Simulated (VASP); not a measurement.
C, 1 atom in the cell. It takes space group Im-3m (No. 229, cubic). Conventional cell: a = 2.368 Å, b = 2.368 Å, c = 2.368 Å, α = 90.00°, β = 90.00°, γ = 90.00°. Within 2.7 Å of C (site symmetry m-3m) lie 14 C at 2.05 to 2.37 Å. 

- Program: VASP 6.6.1
- Task: single point
- Functional: PBEsol
- Potentials or basis: VASP PAW PBE potentials, release 64 (C)
- Cutoff: 600 eV
- k mesh: 16 × 16 × 16
- Occupations: fermi-dirac, width 0.03 eV
- Spin: no spin polarisation
- Dipole correction: no
- Further INCAR settings: ALGO = Normal; EDIFF = 1e-06; NBANDS = 8

Potentials or basis: VASP PAW PBE potentials, release 64 (C).

Command:

```console
$ cat potpaw_PBE.64/C/POTCAR > POTCAR
$ mpirun -np 1 vasp_std > vasp.out
```

Hardware: 1 thread of Intel Xeon 8481C, with other jobs on the host.

Task: Estimate the wall time of this run.

Result: Run time: 2.2 s on 1 thread of Intel Xeon 8481C (shared host), peak memory 0.11 GiB. Counts: scf iterations 9, k points 145.
